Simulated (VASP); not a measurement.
Here is a VASP 6.6.1 calculation.

File INCAR:

```
PREC = Accurate
ENCUT = 520
EDIFF = 1E-6
ISMEAR = -1
SIGMA = 0.05
LREAL = False
LASPH = True
NELM = 150
ALGO = Normal
ISIF = 2
LWAVE = False
LCHARG = False
ISPIN = 2
MAGMOM = 2 0 0 0 0
LORBIT = 11
LMAXMIX = 4
LDAU = True
LDAUTYPE = 2
LDAUL = 2 -1 -1
LDAUU = 2 0 0
LDAUJ = 0 0 0
LDAUPRINT = 1
GGA = CA
NBANDS = 30
```

KPOINTS

```
Automatic mesh
0
Gamma
  5 5 8
```

POSCAR

```
CoCl2O2
1.0
    3.1527084188     -3.0110530611      0.3865605788
    3.1527084188      3.0110530611      0.3865605788
    0.0031244097      0.0000000000      3.3178665626
Co Cl O
1 2 2
Direct
    0.0000000000      0.0000000000      0.0000000000
    0.7535109972      0.7535109972      0.5613388847
    0.2464890028      0.2464890028      0.4386611153
    0.7201554715      0.2798445285      0.0000000000
    0.2798445285      0.7201554715      0.0000000000
```

Potentials or basis: VASP PAW LDA potentials, release 64 (Co, Cl, O).

Run with:

```bash
$ cat potpaw_LDA.64/Co/POTCAR potpaw_LDA.64/Cl/POTCAR potpaw_LDA.64/O/POTCAR > POTCAR
$ mpirun -np 1 vasp_std > vasp.out
```

Task: Predict the largest force.

Result: 0.150 eV/Å.

Task: Predict the net moment.

Result: 1.48 μB per cell.

Task: Estimate the site moments.

Result: Co +0.94; Cl -0.02; O +0.23 μB.

Forces on the atoms (eV/Å):
```
Co   0.000  0.000  0.000
Cl   0.052  0.000  0.015
Cl  -0.052  0.000 -0.015
O    0.000 -0.150  0.000
O    0.000  0.150  0.000
```

Caveat: a cell with one magnetic atom can't hold antiferromagnetic order, which such compounds often take. The state reached can hang on the start; a lower one may exist.

Time and hardware: the LDA+U single point behind this (5 atoms in its input) took 2.1 min (wall time) on one MPI rank of AMD EPYC 9R45 (Zen 5). The host was shared, so the time is rough.
